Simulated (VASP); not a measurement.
Al2Ga3Sb5: single point with PBE

Al2Ga3Sb5:

```
Al Ga Sb
1.0
    -2.19912    2.19912   15.54231
     2.19912   -2.19912   15.54231
     2.19912    2.19912  -15.54231
Al Ga Sb
2 3 5
Cartesian
  0.0000 2.1991 10.8811
  0.0000 2.1991 4.6612
  2.1991 0.0000 7.7712
  2.1991 0.0000 13.9934
  2.1991 0.0000 1.5489
  0.0000 0.0000 21.7595
  0.0000 0.0000 9.3251
  0.0000 0.0000 27.9800
  0.0000 0.0000 15.5423
  0.0000 0.0000 3.1046
```

- Program: VASP 6.6.1
- Task: single point
- Functional: PBE
- Potentials or basis: VASP PAW PBE potentials, release 64 (Al, Ga_d, Sb)
- Cutoff: 520 eV
- k mesh: 6 × 6 × 6
- Occupations: gaussian, width 0.1 eV
- Spin: no spin polarisation

```yaml
Pressure: 0.1 GPa
Largest_force: 0.004 eV/Å
Band_gap_on_the_k_mesh: 0.24 eV
```

Forces in eV/Å, atoms in the order of the input:
```
Al   0.000  0.000  0.002
Al   0.000  0.000 -0.002
Ga   0.000  0.000  0.000
Ga   0.000  0.000  0.001
Ga   0.000  0.000 -0.001
Sb   0.000  0.000  0.004
Sb   0.000  0.000 -0.004
Sb   0.000  0.000  0.004
Sb   0.000  0.000  0.000
Sb   0.000  0.000 -0.004
```

Stress tensor (GPa, compression positive):
```
 0.17  0.00  0.00
 0.00  0.17  0.00
 0.00  0.00 -0.02
```

Levels at points of the mesh, in eV from the valence-band top:
| k point | band 32 | band 33 | band 34 | band 35 | band 36 | band 37 | band 38 | band 39 |
| --- | --- | --- | --- | --- | --- | --- | --- | --- |
| (0.00, 0.00, 0.00) | -1.08 | -0.02 | 0.00 | 0.00 | 0.24 | 1.02 | 1.14 | 1.61 |
| (0.50, 0.00, 0.00) | -1.03 | -1.00 | -0.99 | -0.97 | 0.57 | 1.30 | 1.55 | 2.01 |
| (0.50, 0.50, 0.00) | -2.49 | -2.49 | -2.29 | -2.28 | 1.04 | 1.31 | 1.75 | 1.86 |
| (0.50, 0.50, 0.50) | -0.44 | -0.44 | -0.37 | -0.37 | 1.06 | 1.10 | 1.13 | 1.38 |

Wall time 62 min on 1 thread of Intel(R) Xeon(R) Platinum 8488C (Sapphire Rapids) (shared host), peak memory 2.6 GiB.

Caveat: semilocal functionals underestimate gaps, and a narrow one can read as zero; spin-orbit coupling is left out, which moves the levels of the heavy elements. A k mesh can miss the band edges.
